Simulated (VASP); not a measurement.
Here is a VASP 6.6.1 calculation.

The input INCAR:

```
SYSTEM = Pt
ALGO = Normal ; EDIFF = 1E-6
ENCUT = 500 ; GGA = PS
GGA_COMPAT = .FALSE. ; ISIF = 2
ISMEAR = 0 ; LASPH = .TRUE.
LCHARG = .TRUE. ; LELF = .TRUE.
LREAL = .FALSE. ; LVHAR = .TRUE.
LWAVE = .FALSE. ; NBANDS = 11
NELM = 120 ; PREC = Accurate
SIGMA = 0.1
```

The input KPOINTS:

```
k-points
0
G
  18 18 18
  0 0 0
```

File POSCAR:

```
Pt
1.0
    0.0000000000      1.9589914948      1.9589914948
    1.9589914948      0.0000000000      1.9589914948
    1.9589914948      1.9589914948      0.0000000000
Pt
1
Direct
    0.0000000000      0.0000000000      0.0000000000
```

Potentials or basis: VASP PAW PBE potentials, release 64 (Pt).

Launch:

```bash
$ cat potpaw_PBE.64/Pt/POTCAR > POTCAR
$ mpirun -np 1 vasp_std > vasp.out
```

(1) What does it give for the band gap on the k mesh?

(2) Estimate the pressure.

Answers

(1) zero (bands 5 and 6 overlap by 2.24 eV).

(2) -0.4 GPa.

Caveat: the PAW data sets were made with another functional, which shifts forces and pressure a little; spin-orbit coupling is left out, which moves the levels of the heavy elements.

The PBEsol single point behind this took 19 s on one MPI rank of Intel Xeon (Emerald Rapids). The host was shared with other jobs, which can slow a run.
